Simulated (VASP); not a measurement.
# CaO (Fm-3m) in VASP: notebook, part 2 of 2

VASP 6.6.1. Earlier steps stand in the parts before.

## (3) Relaxation of cell and atoms, PBE

This run uses another cell than the first one, of 13.94 Å³/atom.

File INCAR:

```
SYSTEM = CaO
PREC = Accurate
ENCUT = 600
EDIFF = 1E-7
ISMEAR = 0
SIGMA = 0.02
LREAL = .False.
LASPH = .True.
NELM = 120
ALGO = Normal
ISIF = 3
LWAVE = .False.
LCHARG = .False.
GGA = PE
IBRION = 2
NSW = 100
EDIFFG = -0.002
GGA_COMPAT = .False.
NELMIN = 4
```

File KPOINTS:

```
Automatic mesh
0
Gamma
  8 8 8
  0 0 0
```

File POSCAR:

```
CaO
1.0
    0.0000000000      2.4065000000      2.4065000000
    2.4065000000      0.0000000000      2.4065000000
    2.4065000000      2.4065000000      0.0000000000
Ca O
1 1
Direct
    0.0000000000      0.0000000000      0.0000000000
    0.5000000000      0.5000000000      0.5000000000
```

Potentials or basis: VASP PAW PBE potentials, release 64 (Ca_sv, O).

The run is started by

```bash
$ cat potpaw_PBE.64/Ca_sv/POTCAR potpaw_PBE.64/O/POTCAR > POTCAR
$ mpirun -np 1 vasp_std > vasp.out
```

Run time: 28 s. Hardware: 1 thread of Intel Xeon 8481C, shared host; peak memory 0.17 GiB.

It converged, with:

```
Free energy                           : -12.8073 eV
Relaxed volume                        : 14.15 Å³/atom
Relaxed cell                          : a = 3.421 Å, b = 3.421 Å, c = 3.421 Å, α = 60.00°, β = 60.00°, γ = 60.00°
Space group after relaxing (to 0.1 Å) : Fm-3m (No. 225)
Energy gained by relaxing             : 1.1 meV/atom
Ionic steps                           : 3
Pressure after relaxing               : 0.0 GPa
Band gap on the k mesh                : 3.64 eV (least direct gap 4.02 eV)
```

Step by step:
```csv
step,energy change (eV),largest force (eV/Å),pressure (GPa),volume (Å³)
1,0.0000,0.0000,1.68,27.87
2,-0.0019,0.0000,-0.58,28.47
3,-0.0022,0.0000,0.00,28.31
```

Final structure:
```yaml
crystal:
  lattice:
    - [0.00000, 2.41889, 2.41889]
    - [2.41889, 0.00000, 2.41889]
    - [2.41889, 2.41889, 0.00000]
  atoms:
    - { symbol: Ca, position: [0.00000, 0.00000, 0.00000] }
    - { symbol: O, position: [0.50000, 0.50000, 0.50000] }
```

Levels at points of the mesh, in eV from the valence-band top:
```
           k point  band 6  band 7  band 8  band 9  band 10  band 11
(0.00, 0.00, 0.00)    0.00    0.00    0.00    4.56     6.18     6.18
(0.50, 0.00, 0.00)   -2.59   -1.16   -1.16    6.96     8.25     8.25
(0.50, 0.50, 0.00)   -1.31   -0.38   -0.38    3.64     7.90     8.78
```

## (4) Single point, PBE (14.51 Å³/atom)

This run uses another cell than the first one, of 14.51 Å³/atom.

File INCAR:

```
PREC     = Accurate       # precision mode
ENCUT    = 600            # plane-wave cutoff, eV
EDIFF    = 1E-6           # SCF threshold, eV
ISMEAR   = 0              # smearing method
SIGMA    = 0.02           # smearing width, eV
LREAL    = False          # projectors in reciprocal space
LASPH    = True           # aspherical terms in the spheres
NELM     = 120            # most SCF steps
ALGO     = Normal         # electronic algorithm
ISIF     = 2              # what is computed and relaxed
LWAVE    = False          # write WAVECAR
LCHARG   = False          # write CHGCAR
GGA      = PE             # functional
NBANDS   = 15             # bands
GGA_COMPAT= False
```

File KPOINTS:

```
Automatic mesh
0
Gamma
  8 8 8
```

File POSCAR:

```
CaO
1.0
    0.0000000000      2.4393162701      2.4393162701
    2.4393162701      0.0000000000      2.4393162701
    2.4393162701      2.4393162701      0.0000000000
Ca O
1 1
Direct
    0.0000000000      0.0000000000      0.0000000000
    0.5000000000      0.5000000000      0.5000000000
```

Potentials or basis: VASP PAW PBE potentials, release 64 (Ca_sv, O).

The run is started by

```bash
$ cat potpaw_PBE.64/Ca_sv/POTCAR potpaw_PBE.64/O/POTCAR > POTCAR
$ mpirun -np 1 vasp_std > vasp.out
```

OUTCAR:

```text
PREC = Accurate
   ENCUT = 600
   EDIFF = 1E-6
   ISMEAR = 0
   LREAL = False
   LASPH = True
   NELM = 120
   ISIF = 2
   GGA = PE

 ion  position               nearest neighbor table
   1  0.000  0.000  0.000-   2 2.44   2 2.44   2 2.44   2 2.44   2 2.44   2 2.44
   2  0.500  0.500  0.500-   1 2.44   1 2.44   1 2.44   1 2.44   1 2.44   1 2.44

  LATTYP: Found a face centered cubic cell.
 ALAT       =     4.8786325402

  Lattice vectors:

 A1 = (   0.0000000000,   2.4393162701,   2.4393162701)
[... 618 lines left out ...]
------------------------ aborting loop because EDIFF is reached ----------------------------------------

  FORCE on cell =-STRESS in cart. coord.  units (eV):
  Direction    XX          YY          ZZ          XY          YZ          ZX
  --------------------------------------------------------------------------------------
  -------------------------------------------------------------------------------------
  Total       -0.4626896     -0.4626896     -0.4626896     -0.0000000     -0.0000000      0.0000000
  in kB      -25.5367730    -25.5367730    -25.5367730     -0.0000000     -0.0000000      0.0000000
  external PRESSURE =     -25.5367730 kB  Pullay stress =       0.0000000 kB

 VOLUME and BASIS-vectors are now :
 -----------------------------------------------------------------------------
  energy-cutoff  :      600.00
  volume of cell :       29.03
      direct lattice vectors                 reciprocal lattice vectors
     0.000000000  2.439316270  2.439316270    -0.204975470  0.204975470  0.204975470
     2.439316270  0.000000000  2.439316270     0.204975470 -0.204975470  0.204975470
     2.439316270  2.439316270  0.000000000     0.204975470  0.204975470 -0.204975470

 POSITION                                       TOTAL-FORCE (eV/Angst)
 -----------------------------------------------------------------------------------
      0.00000      0.00000      0.00000        -0.000000     -0.000000     -0.000000
      2.43932      2.43932      2.43932         0.000000      0.000000      0.000000
 -----------------------------------------------------------------------------------
    total drift:                                0.000000      0.000000      0.000000

  FREE ENERGIE OF THE ION-ELECTRON SYSTEM (eV)
  ---------------------------------------------------
  free  energy   TOTEN  =       -12.8031504519 eV

  energy  without entropy=      -12.8031504519  energy(sigma->0) =      -12.80315045
```

OSZICAR:

```text
N       E                     dE             d eps       ncg     rms          rms(c)
DAV:   1     0.136236246679E+03    0.13624E+03   -0.91538E+03   870   0.120E+03
DAV:   2    -0.835402181916E+01   -0.14459E+03   -0.13321E+03  1101   0.306E+02
DAV:   3    -0.143088812299E+02   -0.59549E+01   -0.59112E+01  1045   0.638E+01
DAV:   4    -0.145114310937E+02   -0.20255E+00   -0.20243E+00  1245   0.997E+00
DAV:   5    -0.145128529248E+02   -0.14218E-02   -0.14216E-02  1032   0.887E-01    0.856E+00
DAV:   6    -0.128919043554E+02    0.16209E+01   -0.53011E+00   962   0.219E+01    0.373E+00
DAV:   7    -0.128067198828E+02    0.85184E-01   -0.42355E-01   947   0.666E+00    0.182E+00
DAV:   8    -0.128038359516E+02    0.28839E-02   -0.79275E-02  1108   0.306E+00    0.420E-01
DAV:   9    -0.128024724271E+02    0.13635E-02   -0.43995E-03   912   0.554E-01    0.115E-01
DAV:  10    -0.128031750450E+02   -0.70262E-03   -0.78808E-04  1052   0.250E-01    0.493E-02
DAV:  11    -0.128031500966E+02    0.24948E-04   -0.46239E-05  1088   0.834E-02    0.581E-03
DAV:  12    -0.128031504519E+02   -0.35539E-06   -0.86931E-06   996   0.254E-02
   1 F= -.12803150E+02 E0= -.12803150E+02  d E =-.315540E-59
```

It took 17 s on 1 thread of Intel Xeon 8481C, shared host; peak memory 0.16 GiB.

What came out:

```
Free energy            : -12.8032 eV
Pressure               : -2.6 GPa
Band gap on the k mesh : 3.64 eV (least direct gap 4.03 eV)
```

A k mesh can miss the band edges. Expect the measured gap to be larger: semilocal functionals such as PBE lack the derivative discontinuity.

## (5) Single point, PBE (12.82 Å³/atom)

This run uses another cell than the first one, of 12.82 Å³/atom.

File INCAR:

```
PREC = Accurate
ENCUT = 600
EDIFF = 1E-6
ISMEAR = 0
SIGMA = 0.02
LREAL = False
LASPH = True
NELM = 120
ALGO = Normal
ISIF = 2
LWAVE = False
LCHARG = True
GGA = PE
LELF = True
LVHAR = True
NBANDS = 15
GGA_COMPAT = False
```

KPOINTS is that of step 4.

File POSCAR:

```
CaO
1.0
    0.0000000000      2.3406483312      2.3406483312
    2.3406483312      0.0000000000      2.3406483312
    2.3406483312      2.3406483312      0.0000000000
Ca O
1 1
Direct
    0.0000000000      0.0000000000      0.0000000000
    0.5000000000      0.5000000000      0.5000000000
```

The run is started by

```bash
$ cat potpaw_PBE.64/Ca_sv/POTCAR potpaw_PBE.64/O/POTCAR > POTCAR
$ mpirun -np 1 vasp_std > vasp.out
```

Run time: 14 s. Hardware: 1 thread of Intel Xeon 8481C, shared host; peak memory 0.16 GiB.

The run converged. Its results:

- Free energy: -12.7055 eV
- Pressure: 12.9 GPa
- Band gap on the k mesh: 3.60 eV (least direct gap 3.95 eV)

Levels at points of the mesh, in eV from the valence-band top:
| k point | band 5 | band 6 | band 7 | band 8 | band 9 | band 10 | band 11 | band 12 |
| --- | --- | --- | --- | --- | --- | --- | --- | --- |
| (0.00, 0.00, 0.00) | -15.69 | 0.00 | 0.00 | 0.00 | 5.39 | 6.41 | 6.41 | 6.41 |
| (0.50, 0.00, 0.00) | -14.12 | -2.83 | -1.37 | -1.37 | 7.42 | 8.79 | 8.79 | 9.13 |
| (0.50, 0.50, 0.00) | -15.46 | -1.25 | -0.35 | -0.35 | 3.60 | 8.65 | 9.35 | 10.08 |

Caveat: the cell stands under pressure. A k mesh can miss the band edges.

## (6) Summary

```tsv
task	cell	gap on the mesh (eV)	pressure (GPa)
single point	a = 3.381 Å, angles 60.0°, 2 atoms	3.63	3.9
relaxation of cell and atoms	relaxed from a = 3.403 Å, angles 60.0°, 2 atoms	3.64	0.0
single point	a = 3.450 Å, angles 60.0°, 2 atoms	3.64	-2.6
single point	a = 3.310 Å, angles 60.0°, 2 atoms	3.60	12.9
```

Alike in all rows: level PBE; potentials or basis VASP PAW PBE potentials, release 64 (Ca_sv, O); no spin polarisation; k mesh 8 × 8 × 8; cutoff (eV) 600; smearing gaussian 0.02 eV.

Caveats: the cell stands under pressure (at least some runs).

Absolute energies hang on the potentials; compare differences alone.
